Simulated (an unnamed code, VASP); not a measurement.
## AlN: VASP beside the unnamed code

```xyz
4
Lattice="3.1302 0.0000 0.0000 -1.5651 2.7108 0.0000 0.0000 0.0000 5.0180" Properties=species:S:1:pos:R:3 pbc="T T T"
Al    1.5651    0.9036    2.5052
Al    0.0000    1.8072    5.0142
N     1.5651    0.9036    4.4197
N     0.0000    1.8072    1.9107
```

Alike in both runs: task single point; functional PBE; k mesh 9 × 9 × 6; occupations gaussian, width 0.02 eV; no spin polarisation.

|  | VASP | unnamed code |
| --- | --- | --- |
| version | VASP 6.6.1 | unnamed code |
| potentials or method | VASP PAW PBE potentials, release 64 (Al, N) | scalar-relativistic, plane waves, PAW |
| plane-wave cutoff (eV) | 520 | 420 |
| valence electrons in the cell | 16 | 16 |

VASP gave:

| Property | Result |
| --- | --- |
| gap on the k mesh at the Fermi level (eV) | 4.04 |
| least direct gap on the mesh (eV) | 4.04 |
| pressure (GPa) | -0.3 |

Q: Which values does the unnamed code return?

A: gap on the k mesh at the Fermi level (eV): 4.03; least direct gap on the mesh (eV): 4.03; pressure (GPa): 0.0.

How long it took:

- unnamed code: 3.5 s of wall time on 1 thread of an Intel Xeon Platinum 8488C (Sapphire Rapids), started by `dft run input.yaml --threads 1 --pin off --max-ram 2560MiB --backend cpu --events-out ev --progress --plain --runs-dir out`.

Each run was timed once on a shared host, so it is rough. A run may also have computed things that aren't shown. The unnamed code was a development build. These times show the scale of the cost.
